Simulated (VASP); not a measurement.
A run of VASP 6.6.1 is set up as follows.

INCAR

```
  ALGO = Normal
  EDIFF = 1E-6
  ENCUT = 500
  GGA = PE
  GGA_COMPAT = False
  ISIF = 2
  ISMEAR = 0
  LASPH = True
  LCHARG = True
  LELF = True
  LREAL = False
  LVHAR = True
  LWAVE = False
  NBANDS = 26
  NELM = 120
  PREC = Accurate
  SIGMA = 0.05
```

Contents of KPOINTS:

```
k-points
0
Gamma
  6 6 4
```

POSCAR

```
CdS
1.0
    4.2330000000      0.0000000000      0.0000000000
   -2.1165000000      3.6658902000      0.0000000000
    0.0000000000      0.0000000000      6.4753940792
Cd S
2 2
Direct
    0.3333333333      0.6666666667      0.0000000000
    0.6666666667      0.3333333333      0.5000000000
    0.3333333333      0.6666666667      0.3750000000
    0.6666666667      0.3333333333      0.8750000000
```

Potentials or basis: VASP PAW PBE potentials, release 64 (Cd, S).

Command:

```bash
$ cat potpaw_PBE.64/Cd/POTCAR potpaw_PBE.64/S/POTCAR > POTCAR
$ mpirun -np 1 vasp_std > vasp.out
```

(1) Predict the largest force.

(2) Predict the band gap on the k mesh.

Answers

(1) 0.671 eV/Å.

(2) 1.20 eV.

The PBE single point behind this (4 atoms in its input) took 64 s of wall time on one MPI rank of Intel Xeon 8481C. The host was shared, so the time is rough.
